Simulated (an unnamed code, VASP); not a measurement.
Ca2Al2SiH2O8 in VASP and in the unnamed code

```
Ca Al Si H O
1.0
    -4.42034    4.42034    4.38713
     4.42034   -4.42034    4.38713
     4.42034    4.42034   -4.38713
Ca Al Si H O
4 4 2 4 16
Cartesian
  3.1634 3.1634 3.1118
  1.2569 1.2569 7.4990
  -1.2569 1.2569 1.2753
  1.2569 -1.2569 1.2753
  0.0000 2.2345 4.3871
  2.1858 4.4203 0.0000
  2.2345 0.0000 4.3871
  4.4203 2.1858 0.0000
  4.4203 0.0000 2.1936
  0.0000 4.4203 2.1936
  1.6462 1.6462 1.4031
  2.7742 2.7742 5.7903
  -2.7742 2.7742 2.9840
  2.7742 -2.7742 2.9840
  3.1168 3.1168 0.6899
  3.2700 0.6919 3.1221
  0.6919 3.2700 3.1221
  1.3036 1.3036 5.0771
  5.5707 -0.6919 3.1221
  -0.6919 5.5707 3.1221
  -1.3036 1.3036 3.6972
  -1.1504 3.7285 1.2650
  5.1122 1.1504 1.2650
  1.3036 -1.3036 3.6972
  1.1504 5.1122 1.2650
  3.7285 -1.1504 1.2650
  1.0190 1.0190 1.0315
  3.4014 3.4014 -3.3557
  1.0190 -1.0190 7.7428
  -1.0190 1.0190 7.7428
```

Alike in both runs: task electric field gradients; functional r2SCAN; k mesh 4 × 4 × 4; occupations fermi-dirac, width 0.02 eV; no spin polarisation.

|  | VASP | unnamed code |
| --- | --- | --- |
| version | VASP 6.6.1 | unnamed code |
| potentials or method | VASP PAW PBE potentials, release 64 (Ca_sv, Al, Si, H, O) | plane-wave PAW, scalar-relativistic |
| plane-wave cutoff (eV) | 520 | 500 |
| valence electrons in the cell | 160 | 160 |

The unnamed code gave:

* gap on the k mesh at the Fermi level (eV): 5.35
* pressure (GPa): -0.2
* traceless stress, the component that is largest in VASP (GPa): 0.11
* rms of the force components (eV/Å): 0.049
* size of Vzz on the site where it differs most (V/Å²): 29.7

Q: Which values does VASP return?

A: gap on the k mesh at the Fermi level (eV): 5.33; pressure (GPa): 0.2; traceless stress, the component that is largest in VASP (GPa): 0.05; rms of the force components (eV/Å): 0.007; size of Vzz on the site where it differs most (V/Å²): 26.4.

VASP's potentials were made for PBE, not for r2SCAN. Atom by atom the forces differ by 0.047 eV/Å (rms over components). The functional is the same, so the differences come from potentials, cutoffs and numerics.

Cost of the runs:

- unnamed code: 84 s of wall time on 1 thread of an Intel Xeon Platinum 8488C (Sapphire Rapids), started by `dft run input.yaml --threads 1 --pin off --max-ram 2560MiB --backend cpu --events-out ev --progress --plain --runs-dir out`.

Each run was timed once on a shared host, so it is rough. A time includes anything else that the run computed. The unnamed code was a development build.
